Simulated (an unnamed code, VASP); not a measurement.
**One calculation of AlH7, two programs**

```
Al H
1.0
     5.63088    0.00000    0.00000
    -2.81544    4.87649    0.00000
     0.00000    0.00000    5.67480
Al H
1 7
Direct
  0.00000 0.00000 0.00000
  0.33333 0.66667 0.56625
  0.33333 0.66667 0.43375
  0.66667 0.33333 0.43375
  0.66667 0.33333 0.56625
  0.28296 0.00000 0.00000
  0.71704 0.71704 0.00000
  0.00000 0.28296 0.00000
```

Alike in both runs: functional PBE; k mesh 6 × 6 × 4; occupations gaussian, width 0.02 eV; no spin polarisation.

The unnamed code relaxed the structure, and its values are those at the end. VASP's run is a single point on that final structure, the one shown.

|  | VASP | unnamed code |
| --- | --- | --- |
| version | VASP 6.6.1 | unnamed code |
| potentials or method | VASP PAW PBE potentials, release 64 (Al, H) | scalar-relativistic, plane waves, PAW |
| plane-wave cutoff (eV) | 520 | 420 |
| valence electrons in the cell | 10 | 10 |

|  | VASP | unnamed code | unnamed code less VASP |
| --- | --- | --- | --- |
| gap on the k mesh at the Fermi level (eV) | 4.06 | 4.06 | +0.003 |
| least direct gap on the mesh (eV) | 4.25 | 4.26 | +0.003 |
| pressure (GPa) | -0.1 | 0.0 | +0.11 |
| rms of the force components (eV/Å) | 0.005 | 0.000 | -0.0044 |

Time and hardware:

|  | unnamed code | VASP |
| --- | --- | --- |
| wall time | 7.2 s | not given |
| run on | 1 thread | 1 core |
| processor | Arm Neoverse V2 | Intel Xeon 6975P-C (Granite Rapids) |
| launch command | `dft run input.yaml --threads 1 --pin off --max-ram 2560MiB --backend cpu --events-out ev --progress --plain --runs-dir out` | `mpirun -np 1 vasp_std > vasp.out` |

Each time is that of a single run on a host shared with other jobs, which can slow it. The unnamed code's time covers its whole relaxation, of 2 steps. The unnamed code was a development build.
